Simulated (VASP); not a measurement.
# Ir (Im-3m) in VASP: a series of runs

The runs below take Ir through single point, relaxation of cell and atoms, with PBE.

Everything below comes from runs of VASP 6.6.1. Logs are shortened: lines on timing, memory, paths and dates and some standing lists are left out, and cuts for length are marked.

## Step 1: The cell of the first run

It takes space group Im-3m (No. 229, cubic). Conventional cell: a = 3.110 Å, b = 3.110 Å, c = 3.110 Å, α = 90.00°, β = 90.00°, γ = 90.00°. Within 3.6 Å of Ir (site symmetry m-3m) lie 14 Ir at 2.69 to 3.11 Å.

This isn't the form of Ir at room conditions, which is fcc.

## Step 2: Single point, PBE

File INCAR:

```
SYSTEM = Ir
PREC     = Accurate       ! precision mode
ENCUT    = 500            ! plane-wave cutoff, eV
EDIFF    = 1E-6           ! SCF threshold, eV
ISMEAR   = 0              ! smearing method
SIGMA    = 0.1            ! smearing width, eV
LREAL    = .False.        ! projectors in reciprocal space
LASPH    = .True.         ! aspherical terms in the spheres
NELM     = 120            ! most SCF steps
ALGO     = Normal         ! electronic algorithm
ISIF     = 2              ! what is computed and relaxed
LWAVE    = .False.        ! write WAVECAR
LCHARG   = .False.        ! write CHGCAR
GGA      = PE             ! functional
NBANDS   = 10             ! bands
GGA_COMPAT= .False.
```

File KPOINTS:

```
regular mesh
0
Gamma
  10 10 10
  0 0 0
```

File POSCAR:

```
Ir
1.0
   -1.5551573921      1.5551573921      1.5551573921
    1.5551573921     -1.5551573921      1.5551573921
    1.5551573921      1.5551573921     -1.5551573921
Ir
1
Direct
    0.0000000000      0.0000000000      0.0000000000
```

Potentials or basis: VASP PAW PBE potentials, release 64 (Ir).

Command:

```bash
$ cat potpaw_PBE.64/Ir/POTCAR > POTCAR
$ mpirun -np 1 vasp_std > vasp.out
```

OUTCAR:

```text
SYSTEM = Ir
   PREC = Accurate
   ENCUT = 500
   EDIFF = 1E-6
   ISMEAR = 0
   LREAL = .False.
   LASPH = .True.
   NELM = 120
   ISIF = 2
   GGA = PE

 ion  position               nearest neighbor table
   1  0.000  0.000  0.000-

  LATTYP: Found a body centered cubic cell.
 ALAT       =     3.1103147842

  Lattice vectors:

 A1 = (  -1.5551573921,   1.5551573921,   1.5551573921)
 A2 = (   1.5551573921,  -1.5551573921,   1.5551573921)
 A3 = (   1.5551573921,   1.5551573921,  -1.5551573921)

Analysis of symmetry for initial positions (statically):
=====================================================================
 Subroutine PRICEL returns:
 Original cell was already a primitive cell.

 Routine SETGRP: Setting up the symmetry group for a
 body centered cubic supercell.

 Subroutine GETGRP returns: Found 48 space group operations
 (whereof 48 operations were pure point group operations)
 out of a pool of 48 trial point group operations.

The static configuration has the point symmetry O_h .

Analysis of symmetry for dynamics (positions and initial velocities):
=====================================================================
 Subroutine PRICEL returns:
 Original cell was already a primitive cell.

 Routine SETGRP: Setting up the symmetry group for a
 body centered cubic supercell.

 Subroutine GETGRP returns: Found 48 space group operations
 (whereof 48 operations were pure point group operations)
 out of a pool of 48 trial point group operations.

The dynamic configuration has the point symmetry O_h .

 Subroutine INISYM returns: Found 48 space group operations
 (whereof 48 operations are pure point group operations),
 and found     1 'primitive' translations

----------------------------------------------------------------------------------------

                                     Primitive cell

  volume of cell :      15.0447

  direct lattice vectors                    reciprocal lattice vectors
    -1.555157392  1.555157392  1.555157392     0.000000000  0.321510866  0.321510866
     1.555157392 -1.555157392  1.555157392     0.321510866  0.000000000  0.321510866
     1.555157392  1.555157392 -1.555157392     0.321510866  0.321510866  0.000000000

  length of vectors
     2.693611617  2.693611617  2.693611617     0.454685027  0.454685027  0.454685027

  position of ions in fractional coordinates (direct lattice)
     0.000000000  0.000000000  0.000000000

[... 72 lines left out ...]
   LASPH  =      T    aspherical Exc in radial PAW
   ENCUT  =  500.0 eV  36.75 Ry    6.06 a.u.   4.91  4.91  4.91*2*pi/ulx,y,z
   NELM   =    120;   NELMIN=  2; NELMDL= -5     # of ELM steps
   EDIFF  = 0.1E-05   stopping-criterion for ELM
   LREAL  =      F    real-space projection
[... 7 lines left out ...]
   TEBEG  =    0.0;   TEEND  =   0.0 temperature during run
   PSTRESS=    0.0 pullay stress
   NELECT =       9.0000    total number of electrons
   NUPDOWN=      -1.0000    fix difference up-down
   EMIN   =  10.00;   EMAX   =-10.00  energy-range for DOS
   EFERMI =   0.00;   METHOD = LEGACY
   ISMEAR =     0;   SIGMA  =   0.10  broadening in eV -4-tet -1-fermi 0-gaus
   EFERMI_NEDOS =   21; number of points for ismear=-14 and -15
   IALGO  =     38    algorithm
   IMIX   =      4    mixing-type and parameters
     AMIX     =   0.40;   BMIX     =  1.00
     AMIX_MAG =   1.60;   BMIX_MAG =  1.00
  volume/ion in A,a.u.               =      15.04       101.53
  Fermi-wavevector in a.u.,A,eV,Ry     =   1.379414  2.606715 25.888937  1.902783
  Thomas-Fermi vector in A             =   2.504386
   LORBIT       =      0    0 simple, 1 ext, 2 COOP (PROOUT), +10 PAW based schemes
   GGA     = PE    functional components
   LHFCALC =     F    Hartree Fock is set to
   AEXX    =    0.0000 exact exchange contribution
   IVDW    =     0    specifies the selected vdW correction
   LEPSILON=     F    determine dielectric tensor
   LRPA    =     F    only Hartree local field effects (RPA)
 non-spin polarized calculation
 Gauss-broadening in eV      SIGMA  =   0.10
  energy-cutoff  :      500.00
  volume of cell :       15.04
 maximum number of plane-waves:       394
   NGX =  9   NGY =  9   NGZ =  9

 number of electron       9.0000002 magnetization

 Free energy of the ion-electron system (eV)
  ---------------------------------------------------
  ext. energy  EPLUGINS =         0.00000000
  ---------------------------------------------------
  free energy    TOTEN  =        -8.22949264 eV

  energy without entropy =       -8.21277041  energy(sigma->0) =       -8.22113152

 E-fermi :   9.1575     XC(G=0): -13.6041

 val. band max:        9.1509626718   @ k =   0.5000   0.0000   0.0000
 cond. band min:       9.1624806528   @ k =  -0.2000   0.2000   0.1000
 fundamental gap:      0.0115179809
 Fermi energy:         9.1575474765

 k-point     1 :       0.0000    0.0000    0.0000
  band No.  band energies     occupation
      1      -1.0876      2.00000
      2       5.7481      2.00000
      3       5.7481      2.00000
      4       5.7481      2.00000
      5       8.6550      2.00000
      6       8.6550      2.00000
      7      26.0820      0.00000
      8      26.0820      0.00000
      9      26.0820      0.00000
     10      36.5733      0.00000
[... 287 lines left out ...]
 k-point    24 :      -0.3000    0.3000    0.1000
  band No.  band energies     occupation
      1       2.0923      2.00000
      2       4.9293      2.00000
      3       5.6474      2.00000
      4       7.6346      2.00000
      5       8.7290      2.00000
      6       9.3457      0.00779
      7      22.5259      0.00000
      8      25.1486      0.00000
      9      28.7524      0.00000
     10      31.6889      0.00000

 [... further k-points ...]

------------------------ aborting loop because EDIFF is reached ----------------------------------------

  FORCE on cell =-STRESS in cart. coord.  units (eV):
  Direction    XX          YY          ZZ          XY          YZ          ZX
  --------------------------------------------------------------------------------------
  -------------------------------------------------------------------------------------
  Total        0.0394338      0.0394338      0.0394338     -0.0000000      0.0000000     -0.0000000
  in kB        4.1994813      4.1994813      4.1994813     -0.0000000      0.0000000     -0.0000000
  external PRESSURE =       4.1994813 kB  Pullay stress =       0.0000000 kB

 VOLUME and BASIS-vectors are now :
 -----------------------------------------------------------------------------
  energy-cutoff  :      500.00
  volume of cell :       15.04
      direct lattice vectors                 reciprocal lattice vectors
    -1.555157392  1.555157392  1.555157392     0.000000000  0.321510866  0.321510866
     1.555157392 -1.555157392  1.555157392     0.321510866  0.000000000  0.321510866
     1.555157392  1.555157392 -1.555157392     0.321510866  0.321510866  0.000000000

 POSITION                                       TOTAL-FORCE (eV/Angst)
 -----------------------------------------------------------------------------------
      0.00000      0.00000      0.00000         0.000000      0.000000      0.000000
 -----------------------------------------------------------------------------------
    total drift:                               -0.000000     -0.000000      0.000000

  FREE ENERGIE OF THE ION-ELECTRON SYSTEM (eV)
  ---------------------------------------------------
  free  energy   TOTEN  =        -8.2294926369 eV

  energy  without entropy=       -8.2127704107  energy(sigma->0) =       -8.22113152
```

Run time: 7.6 s. Hardware: 1 thread of AMD EPYC (Zen 4), shared host; peak memory 0.1 GiB.

Results:

* Free energy: -8.2295 eV
* Pressure: 0.4 GPa
* Band gap on the k mesh: zero (an odd number of electrons rules out a gap without spin polarisation)

Levels at points of the mesh, in eV from the Fermi level:
```tsv
k point	band 2	band 3	band 4	band 5	band 6	band 7	band 8	band 9
(0.00, 0.00, 0.00)	-3.41	-3.41	-3.41	-0.50	-0.50	16.92	16.92	16.92
(0.50, 0.00, 0.00)	-5.14	-0.68	-0.04	-0.01	2.12	7.61	13.04	16.57
(0.50, 0.50, 0.50)	-6.66	1.46	1.46	1.46	7.80	7.80	7.80	14.17
```

Caveat: spin-orbit coupling is left out, which moves the levels of the heavy elements.

## Step 3: Relaxation of cell and atoms, PBE

File INCAR:

```
SYSTEM = Ir
PREC     = Accurate       ! precision mode
ENCUT    = 500            ! plane-wave cutoff, eV
EDIFF    = 1E-7           ! SCF threshold, eV
ISMEAR   = 0              ! smearing method
SIGMA    = 0.1            ! smearing width, eV
LREAL    = .False.        ! projectors in reciprocal space
LASPH    = .True.         ! aspherical terms in the spheres
NELM     = 120            ! most SCF steps
ALGO     = Normal         ! electronic algorithm
ISIF     = 3              ! what is computed and relaxed
LWAVE    = .False.        ! write WAVECAR
LCHARG   = .False.        ! write CHGCAR
GGA      = PE             ! functional
IBRION   = 2              ! ionic algorithm
NSW      = 100            ! ionic steps
EDIFFG   = -0.002         ! ionic threshold
GGA_COMPAT= .False.      
NELMIN   = 4
```

File KPOINTS:

```
regular mesh
0
Gamma
  18 18 18
  0 0 0
```

POSCAR is that of step 2.

Potentials or basis: VASP PAW PBE potentials, release 64 (Ir).

Command:

```bash
$ cat potpaw_PBE.64/Ir/POTCAR > POTCAR
$ mpirun -np 1 vasp_std > vasp.out
```

Run time: 30 s. Hardware: 1 thread of Intel Xeon 8481C, shared host; peak memory 0.15 GiB.

Results (log left out):

| Item | Value |
| --- | --- |
| Free energy | -8.2149 eV |
| Relaxed volume | 15.07 Å³/atom |
| Relaxed cell | a = 2.695 Å, b = 2.695 Å, c = 2.695 Å, α = 109.47°, β = 109.47°, γ = 109.47° |
| Space group after relaxing (to 0.1 Å) | Im-3m (No. 229) |
| Energy gained by relaxing | 0.0 meV/atom |
| Ionic steps | 3 |
| Pressure after relaxing | 0.0 GPa |
| Band gap on the k mesh | zero (an odd number of electrons rules out a gap without spin polarisation) |

Final structure:
```xyz
1
Lattice="-1.5561 1.5561 1.5561 1.5561 -1.5561 1.5561 1.5561 1.5561 -1.5561" Properties=species:S:1:pos:R:3 pbc="T T T"
Ir    0.0000    0.0000    0.0000
```

Levels at points of the mesh, in eV from the Fermi level:
| k point | band 2 | band 3 | band 4 | band 5 | band 6 | band 7 |
| --- | --- | --- | --- | --- | --- | --- |
| (0.00, 0.00, 0.00) | -3.39 | -3.39 | -3.39 | -0.50 | -0.50 | 16.93 |
| (0.50, 0.00, 0.00) | -5.12 | -0.67 | -0.04 | 0.01 | 2.12 | 7.60 |
| (0.50, 0.50, 0.50) | -6.64 | 1.46 | 1.46 | 1.46 | 7.80 | 7.80 |

Caveat: spin-orbit coupling is left out, which moves the levels of the heavy elements.

## Step 4: Single point, PBE

File INCAR:

```
PREC     = Accurate       # precision mode
ENCUT    = 500            # plane-wave cutoff, eV
EDIFF    = 1E-6           # SCF threshold, eV
ISMEAR   = 0              # smearing method
SIGMA    = 0.1            # smearing width, eV
LREAL    = F              # projectors in reciprocal space
LASPH    = T              # aspherical terms in the spheres
NELM     = 120            # most SCF steps
ALGO     = Normal         # electronic algorithm
ISIF     = 2              # what is computed and relaxed
LWAVE    = F              # write WAVECAR
LCHARG   = T              # write CHGCAR
GGA      = PE             # functional
LELF     = T              # ELF
LVHAR    = T            
NBANDS   = 10             # bands
GGA_COMPAT= F
```

File KPOINTS:

```
Automatic mesh
0
Gamma
  18 18 18
```

File POSCAR:

```
Ir
1.0
   -1.5552970106      1.5552970106      1.5552970106
    1.5552970106     -1.5552970106      1.5552970106
    1.5552970106      1.5552970106     -1.5552970106
Ir
1
Direct
    0.0000000000      0.0000000000      0.0000000000
```

Command:

```bash
$ cat potpaw_PBE.64/Ir/POTCAR > POTCAR
$ mpirun -np 1 vasp_std > vasp.out
```

It took 24 s on 1 thread of Intel Xeon 8481C, shared host; peak memory 0.15 GiB.

Results (log left out):

```yaml
Free_energy: -8.2149 eV
Pressure: 0.5 GPa
Band_gap_on_the_k_mesh: zero (an odd number of electrons rules out a gap without spin polarisation)
```

Levels at points of the mesh, in eV from the Fermi level:
```csv
k point,band 2,band 3,band 4,band 5,band 6,band 7
"(0.00, 0.00, 0.00)",-3.40,-3.40,-3.40,-0.50,-0.50,16.93
"(0.50, 0.00, 0.00)",-5.13,-0.67,-0.04,0.00,2.13,7.62
"(0.50, 0.50, 0.50)",-6.65,1.46,1.46,1.46,7.81,7.81
```

Caveat: spin-orbit coupling is left out, which moves the levels of the heavy elements.

## Step 5: Overview

| task | cell | k mesh | gap on the mesh (eV) | pressure (GPa) |
| --- | --- | --- | --- | --- |
| single point | as given | 10 × 10 × 10 | none | 0.4 |
| relaxation of cell and atoms | relaxed | 18 × 18 × 18 | none | 0.0 |
| single point | as given | 18 × 18 × 18 | none | 0.5 |

Alike in all rows: level PBE; potentials or basis VASP PAW PBE potentials, release 64 (Ir); no spin polarisation; cutoff (eV) 500; smearing gaussian 0.1 eV.

Caveats: spin-orbit coupling is left out, which moves the levels of the heavy elements.

Absolute energies hang on the potentials; compare differences alone.
